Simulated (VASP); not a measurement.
BeS3:

```
Be S
1.0
     0.00000    3.43114    3.43114
     3.43114    0.00000    3.43114
     3.43114    3.43114    0.00000
Be S
1 3
Direct
  0.00000 0.00000 0.00000
  0.50000 0.50000 0.50000
  0.25000 0.25000 0.25000
  0.75000 0.75000 0.75000
```

| Property | Result |
| --- | --- |
| Program | VASP 6.6.1 |
| Task | relaxation of cell and atoms |
| Functional | PBE |
| Potentials or basis | VASP PAW PBE potentials, release 64 (Be, S) |
| Cutoff | 600 eV |
| k mesh | 4 × 4 × 4 |
| Occupations | gaussian, width 0.1 eV |
| Spin | no spin polarisation |

At the start: pressure -14.2 GPa; volume 20.20 Å³/atom.

Where does the relaxation end?

Over 4 steps the energy falls by 367.5 meV/atom and the volume is 14.15 Å³/atom (-30.0 %); space group Fm-3m (No. 225, to 0.1 Å) before and after.

The path:
```tsv
step	energy change (eV)	largest force (eV/Å)	pressure (GPa)	volume (Å³)
1	0.0000	0.0000	-14.21	80.79
2	-1.3701	0.0000	-6.01	61.60
3	-1.4686	0.0000	-0.80	57.19
4	-1.4699	0.0000	0.09	56.59
```

Final structure:
```xyz
4
Lattice="0.0000 3.0472 3.0472 3.0472 0.0000 3.0472 3.0472 3.0472 0.0000" Properties=species:S:1:pos:R:3 pbc="T T T"
Be    3.0472    6.0945    3.0472
S     3.0472    3.0472    3.0472
S     1.5236    1.5236    1.5236
S     4.5709    4.5709    4.5709
```

Caveat: the k points lie up to 0.45 Å⁻¹ apart in the final cell, too coarse for converged energies and pressures of a metal; the volume moved by over 15 % at a fixed basis, so the end points are rough.

Time and hardware: the PBE cell relaxation behind this (4 atoms in its input) took 67 s on one MPI rank of Intel Xeon 8259CL. The command was `mpirun -np 1 vasp_std > vasp.out`. The host was shared, so the time is rough.
